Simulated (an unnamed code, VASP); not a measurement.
**RbNbTe2 in VASP and in the unnamed code**

```
CELL_PARAMETERS angstrom
3.89224 0.00000 0.00000
-1.94612 3.37078 0.00000
0.00000 0.00000 9.11871
ATOMIC_POSITIONS crystal
Rb 0.33333 0.66667 0.50000
Nb 0.33333 0.66667 0.00000
Te 0.66667 0.33333 0.19103
Te 0.66667 0.33333 0.80897
```

Alike in both runs: task relaxation of cell and atoms; functional PBE; k mesh 9 × 9 × 4; occupations gaussian, width 0.02 eV; no spin polarisation.

|  | VASP | unnamed code |
| --- | --- | --- |
| version | VASP 6.6.1 | unnamed code |
| potentials or method | VASP PAW PBE potentials, release 64 (Rb_sv, Nb_sv, Te) | scalar-relativistic, plane waves, PAW |
| plane-wave cutoff (eV) | 600 | 420 |
| valence electrons in the cell | 34 | 54 |

```tsv
	VASP	unnamed code	unnamed code less VASP
gap on the k mesh at the Fermi level, each at its own relaxed structure (eV)	0.59	0.59	+0.001
relaxed volume (Å³/atom)	29.89	29.91	+0.026
relaxed length of the cell vector where the two differ most in proportion (Å)	3.892	3.893	+0.0016
```

VASP's potentials hold 34 valence electrons a cell and the unnamed code's 54, so a difference there can come from the potentials and not from the codes.

Neither program's run includes spin-orbit coupling.

Cost of the runs:

|  | VASP | unnamed code |
| --- | --- | --- |
| wall time | not given | 65 s |
| run on | 1 core | 1 thread |
| processor | Intel Xeon 6975P-C (Granite Rapids) | Arm Neoverse V1 |
| launch command | `mpirun -np 1 vasp_std > vasp.out` | `dft run input.yaml --threads 1 --pin off --max-ram 2048MiB --backend cpu --events-out ev --progress --plain --runs-dir out` |

Each time is that of a single run on a host shared with other jobs, which can slow it. The unnamed code's time covers its whole relaxation, of 4 steps. The unnamed code was a development build. These times show the scale of the cost.
